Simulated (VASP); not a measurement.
# CdTe in VASP: single point with PBE+D3(BJ)

Aim: the single point of CdTe with PBE+D3(BJ).

All numbers are computed with VASP 6.6.1; they aren't measurements. Logs are shortened: lines on timing, memory, paths and dates and some standing lists are left out, and cuts for length are marked.

**1. The cell of the first run**

The cell holds a slab with vacuum, 4 atoms: a = 4.680 Å, b = 4.680 Å, c = 18.560 Å, α = 90.00°, β = 90.00°, γ = 120.00°.

**2. Single point, PBE+D3(BJ)**

INCAR

```
  ALGO = Normal
  DIPOL = 0.5 0.5 0.379
  EDIFF = 1E-6
  ENCUT = 400
  GGA = PE
  GGA_COMPAT = F
  IDIPOL = 3
  ISIF = 2
  ISMEAR = 0
  IVDW = 12
  LASPH = T
  LCHARG = F
  LDIPOL = T
  LREAL = F
  LWAVE = F
  NBANDS = 26
  NELM = 120
  NELMDL = -8
  PREC = Accurate
  SIGMA = 0.05
```

KPOINTS

```
k-points
0
Gamma
  6 6 1
```

POSCAR

```
CdTe
1.0
    4.6795460501      0.0000000000      0.0000000000
   -2.3397730250      4.0526057576      0.0000000000
    0.0000000000      0.0000000000     18.5599064158
Cd Te
2 2
Direct
    0.3333333333      0.6666666667      0.2710117764
    0.6666666667      0.3333333333      0.5150837618
    0.6666666667      0.3333333333      0.2424581191
    0.3333333333      0.6666666667      0.4865301045
```

Potentials or basis: VASP PAW PBE potentials, release 64 (Cd, Te).

Started as:

```console
$ cat potpaw_PBE.64/Cd/POTCAR potpaw_PBE.64/Te/POTCAR > POTCAR
$ mpirun -np 1 vasp_std > vasp.out
```

OUTCAR:

```text
EDIFF = 1E-6
   ENCUT = 400
   GGA = PE
   ISIF = 2
   ISMEAR = 0
   IVDW = 12
   LASPH = T
   LREAL = F
   NELM = 120
   NELMDL = -8
   PREC = Accurate
 IVDW          = 12

 ion  position               nearest neighbor table
   1  0.333  0.667  0.271-   3 2.75   3 2.75   3 2.75
   2  0.667  0.333  0.515-   4 2.75   4 2.75   4 2.75
   3  0.667  0.333  0.242-   1 2.75   1 2.75   1 2.75
   4  0.333  0.667  0.487-   2 2.75   2 2.75   2 2.75

  LATTYP: Found a hexagonal cell.
 ALAT       =     4.6795460501
 C/A-ratio  =     3.9661766798

  Lattice vectors:

 A1 = (   4.6795460501,   0.0000000000,   0.0000000000)
 A2 = (  -2.3397730250,   4.0526057576,   0.0000000000)
 A3 = (   0.0000000000,   0.0000000000,  18.5599064158)

Analysis of symmetry for initial positions (statically):
=====================================================================
 Subroutine PRICEL returns:
 Original cell was already a primitive cell.

 Routine SETGRP: Setting up the symmetry group for a
 hexagonal supercell.

 Subroutine GETGRP returns: Found  6 space group operations
 (whereof  6 operations were pure point group operations)
 out of a pool of 24 trial point group operations.

The static configuration has the point symmetry C_3v.

Analysis of symmetry for dynamics (positions and initial velocities):
=====================================================================
 Subroutine PRICEL returns:
 Original cell was already a primitive cell.

 Routine SETGRP: Setting up the symmetry group for a
 hexagonal supercell.

 Subroutine GETGRP returns: Found  6 space group operations
 (whereof  6 operations were pure point group operations)
 out of a pool of 24 trial point group operations.

The dynamic configuration has the point symmetry C_3v.

 Subroutine INISYM returns: Found  6 space group operations
 (whereof  6 operations are pure point group operations),
 and found     1 'primitive' translations

----------------------------------------------------------------------------------------

                                     Primitive cell

  volume of cell :     351.9767

  direct lattice vectors                    reciprocal lattice vectors
     4.679546050  0.000000000  0.000000000     0.213695942  0.123377409  0.000000000
    -2.339773025  4.052605758  0.000000000     0.000000000  0.246754819  0.000000000
     0.000000000  0.000000000 18.559906416     0.000000000  0.000000000  0.053879582

  length of vectors
     4.679546050  4.679546050 18.559906416     0.246754819  0.246754819  0.053879582

  position of ions in fractional coordinates (direct lattice)
     0.333333333  0.666666667  0.271011776
     0.666666667  0.333333333  0.515083762
     0.666666667  0.333333333  0.242458119
     0.333333333  0.666666667  0.486530104

  ion indices of the primitive-cell ions
   primitive index   ion index
                 1           1
                 2           2
                 3           3
                 4           4

----------------------------------------------------------------------------------------

 KPOINTS: k-points

Automatic generation of k-mesh.
 Grid dimensions read from file:
 generate k-points for:    6    6    1

 Generating k-lattice:

  Cartesian coordinates                     Fractional coordinates (reciprocal lattice)
     0.035615990  0.020562902  0.000000000     0.166666667  0.000000000  0.000000000
     0.000000000  0.041125803  0.000000000     0.000000000  0.166666667  0.000000000
     0.000000000  0.000000000  0.053879582     0.000000000  0.000000000  1.000000000

  Length of vectors
     0.041125803  0.041125803  0.053879582

  Shift w.r.t. Gamma in fractional coordinates (k-lattice)
     0.000000000  0.000000000  0.000000000

 Subroutine IBZKPT returns following result:
 ===========================================

 Found      7 irreducible k-points:

 Following reciprocal coordinates:
            Coordinates               Weight
  0.000000  0.000000  0.000000      1.000000
  0.166667  0.000000  0.000000      6.000000
  0.333333 -0.000000  0.000000      6.000000
  0.500000 -0.000000  0.000000      3.000000
  0.166667  0.166667  0.000000      6.000000
  0.333333  0.166667  0.000000     12.000000
  0.333333  0.333333  0.000000      2.000000
   k-points           NKPTS =      7   k-points in BZ     NKDIM =      7   number of bands    NBANDS=     26
   number of dos      NEDOS =    301   number of ions     NIONS =      4
   total plane-waves  NPLWV = 129024
   dimension x,y,z NGX =    32 NGY =   32 NGZ =  126
   dimension x,y,z NGXF=    64 NGYF=   64 NGZF=  252
   ions per type =               2   2
   NGX,Y,Z   is equivalent  to a cutoff of  11.37, 11.37, 11.29 a.u.
   NGXF,Y,Z  is equivalent  to a cutoff of  22.74, 22.74, 22.57 a.u.
 SYSTEM =  unknown system
   PREC   = accura    normal or accurate (medium, high low for compatibility)
   ISTART =      0    job   : 0-new  1-cont  2-samecut
   ICHARG =      2    charge: 1-file 2-atom 10-const
   ISPIN  =      1    spin polarized calculation?
   LNONCOLLINEAR =      F non collinear calculations
   LSORBIT =      F    spin-orbit coupling
   LASPH  =      T    aspherical Exc in radial PAW
   ENCUT  =  400.0 eV  29.40 Ry    5.42 a.u.   7.63  7.63 30.27*2*pi/ulx,y,z
   NELM   =    120;   NELMIN=  2; NELMDL= -8     # of ELM steps
   EDIFF  = 0.1E-05   stopping-criterion for ELM
   LREAL  =      F    real-space projection
   EDIFFG = 0.1E-04   stopping-criterion for IOM
   NSW    =      0    number of steps for IOM
   IBRION =     -1    ionic relax: 0-MD 1-quasi-New 2-CG
   NFREE  =      0    steps in history (QN), initial steepest desc. (CG)
   ISIF   =      2    stress and relaxation
   ISYM   =      2    0-nonsym 1-usesym 2-fastsym
   POTIM  = 0.5000    time-step for ionic-motion
   TEBEG  =    0.0;   TEEND  =   0.0 temperature during run
   PSTRESS=    0.0 pullay stress
   NELECT =      36.0000    total number of electrons
   NUPDOWN=      -1.0000    fix difference up-down
   EMIN   =  10.00;   EMAX   =-10.00  energy-range for DOS
   EFERMI =   0.00;   METHOD = LEGACY
   ISMEAR =     0;   SIGMA  =   0.05  broadening in eV -4-tet -1-fermi 0-gaus
   EFERMI_NEDOS =   21; number of points for ismear=-14 and -15
   IALGO  =     38    algorithm
   IMIX   =      4    mixing-type and parameters
     AMIX     =   0.40;   BMIX     =  1.00
     AMIX_MAG =   1.60;   BMIX_MAG =  1.00
  volume/ion in A,a.u.               =      87.99       593.81
  Fermi-wavevector in a.u.,A,eV,Ry     =   0.765604  1.446782  7.975055  0.586150
  Thomas-Fermi vector in A             =   1.865761
   LORBIT       =      0    0 simple, 1 ext, 2 COOP (PROOUT), +10 PAW based schemes
   GGA     = PE    functional components
   LHFCALC =     F    Hartree Fock is set to
   AEXX    =    0.0000 exact exchange contribution
   IVDW    =    12    specifies the selected vdW correction
   LEPSILON=     F    determine dielectric tensor
   LRPA    =     F    only Hartree local field effects (RPA)
 non-spin polarized calculation
 Gauss-broadening in eV      SIGMA  =   0.05
  energy-cutoff  :      400.00
  volume of cell :      351.98
 maximum number of plane-waves:      6421
 NGX is ok and might be reduce to    32
   NGX = 15   NGY = 15   NGZ = 61

 number of electron      36.0000006 magnetization

 dipolmoment           0.000000      0.000000     -0.189733 electrons x Angstroem

 Free energy of the ion-electron system (eV)
  ---------------------------------------------------
  ext. energy  EPLUGINS =         0.00000000
  ---------------------------------------------------
  free energy    TOTEN  =        -8.68690123 eV

  energy without entropy =       -8.68690121  energy(sigma->0) =       -8.68690122

 E-fermi :  -1.8636     XC(G=0):  -4.1024

 val. band max:       -2.0376494433   @ k =   0.0000   0.0000   0.0000
 cond. band min:      -1.6943283911   @ k =   0.0000   0.0000   0.0000
 fundamental gap:      0.3433210522
 Fermi energy:        -1.8635637253

 k-point     1 :       0.0000    0.0000    0.0000
  band No.  band energies     occupation
      1     -13.4483      2.00000
      2     -12.4023      2.00000
      3     -11.0806      2.00000
      4     -11.0806      2.00000
      5     -10.8151      2.00000
      6     -10.8151      2.00000
[... 18 lines left out ...]
     25       2.8370      0.00000
     26       3.3199      0.00000

 k-point     2 :       0.1667    0.0000    0.0000
  band No.  band energies     occupation
      1     -13.3772      2.00000
      2     -12.3311      2.00000
      3     -11.0504      2.00000
      4     -11.0467      2.00000
      5     -10.8275      2.00000
      6     -10.8156      2.00000
[... 18 lines left out ...]
     25       2.9969      0.00000
     26       3.1998      0.00000

 k-point     3 :       0.3333   -0.0000    0.0000
  band No.  band energies     occupation
      1     -13.2369      2.00000
      2     -12.1906      2.00000
      3     -10.9894      2.00000
      4     -10.9618      2.00000
      5     -10.8461      2.00000
      6     -10.8143      2.00000
[... 18 lines left out ...]
     25       3.9238      0.00000
     26       4.2103      0.00000

 k-point     4 :       0.5000   -0.0000    0.0000
  band No.  band energies     occupation
      1     -13.1689      2.00000
      2     -12.1226      2.00000
      3     -10.9595      2.00000
      4     -10.9211      2.00000
      5     -10.8481      2.00000
      6     -10.8117      2.00000
[... 18 lines left out ...]
     25       4.6206      0.00000
     26       4.6270      0.00000

 k-point     5 :       0.1667    0.1667    0.0000
  band No.  band energies     occupation
      1     -13.2716      2.00000
      2     -12.2253      2.00000
      3     -11.0145      2.00000
      4     -10.9764      2.00000
      5     -10.8421      2.00000
      6     -10.8163      2.00000
[... 18 lines left out ...]
     25       3.1361      0.00000
     26       3.9130      0.00000

 k-point     6 :       0.3333    0.1667    0.0000
  band No.  band energies     occupation
      1     -13.1691      2.00000
      2     -12.1228      2.00000
      3     -10.9653      2.00000
      4     -10.9214      2.00000
      5     -10.8503      2.00000
      6     -10.8179      2.00000
[... 18 lines left out ...]
     25       3.8696      0.00000
     26       4.3858      0.00000

 k-point     7 :       0.3333    0.3333    0.0000
  band No.  band energies     occupation
      1     -13.1361      2.00000
      2     -12.0898      2.00000
      3     -10.9441      2.00000
      4     -10.9149      2.00000
      5     -10.8499      2.00000
      6     -10.8281      2.00000
[... 18 lines left out ...]
     25       3.7820      0.00000
     26       4.4391      0.00000

------------------------ aborting loop because EDIFF is reached ----------------------------------------

 vacuum level on the upper side and lower side of the slab       (xc-potential included)        -1.080         0.659

 Edisp (eV)   -0.80456

 E8    (eV) :    -0.3702

  FORCE on cell =-STRESS in cart. coord.  units (eV):
  Direction    XX          YY          ZZ          XY          YZ          ZX
  --------------------------------------------------------------------------------------
  -------------------------------------------------------------------------------------
  Total      -0.09985    -0.09985    -1.19664    -0.00000     0.00000     0.00000
  in kB      -0.45449    -0.45449    -5.44702    -0.00000     0.00000     0.00000
  external pressure =       -2.12 kB  Pullay stress =        0.00 kB

 VOLUME and BASIS-vectors are now :
 -----------------------------------------------------------------------------
  energy-cutoff  :      400.00
  volume of cell :      351.98
      direct lattice vectors                 reciprocal lattice vectors
     4.679546050  0.000000000  0.000000000     0.213695942  0.123377409  0.000000000
    -2.339773025  4.052605758  0.000000000     0.000000000  0.246754819  0.000000000
     0.000000000  0.000000000 18.559906416     0.000000000  0.000000000  0.053879582

 POSITION                                       TOTAL-FORCE (eV/Angst)
 -----------------------------------------------------------------------------------
     -0.00000      2.70174      5.02995         0.000000     -0.000000      0.191430
      2.33977      1.35087      9.55991        -0.000000      0.000000     -0.084913
      2.33977      1.35087      4.50000         0.000000     -0.000000      0.026091
     -0.00000      2.70174      9.02995        -0.000000      0.000000     -0.132607
 -----------------------------------------------------------------------------------
    total drift:                                0.000000      0.000000     -0.000096

  FREE ENERGIE OF THE ION-ELECTRON SYSTEM (eV)
  ---------------------------------------------------
  free  energy   TOTEN  =        -9.4914629703 eV

  energy  without entropy=       -9.4914629534  energy(sigma->0) =       -9.49146296

 vacuum level on the upper side and lower side of the slab         1.725         3.523
```

It took 97 s on 1 thread of Intel Xeon (Emerald Rapids), shared host; peak memory 0.36 GiB.

What came out:

```
Free energy                : -9.4915 eV
Largest force              : 0.191 eV/Å
Band gap on the k mesh     : 0.34 eV
Dispersion energy per atom : -0.201 eV
```

Forces in eV/Å, atoms in the order of the input:
```
Cd   0.000  0.000  0.191
Cd   0.000  0.000 -0.085
Te   0.000  0.000  0.026
Te   0.000  0.000 -0.133
```

Levels at points of the mesh, in eV from the valence-band top:
```csv
k point,band 15,band 16,band 17,band 18,band 19,band 20,band 21,band 22
"(0.00, 0.00, 0.00)",-1.04,-1.04,0.00,0.00,0.34,1.29,3.05,4.35
"(0.50, 0.00, 0.00)",-2.12,-1.48,-1.08,-0.34,1.49,2.58,2.62,3.68
```

Caveat: semilocal functionals underestimate gaps, and a narrow one can read as zero; spin-orbit coupling is left out, which moves the levels of the heavy elements.
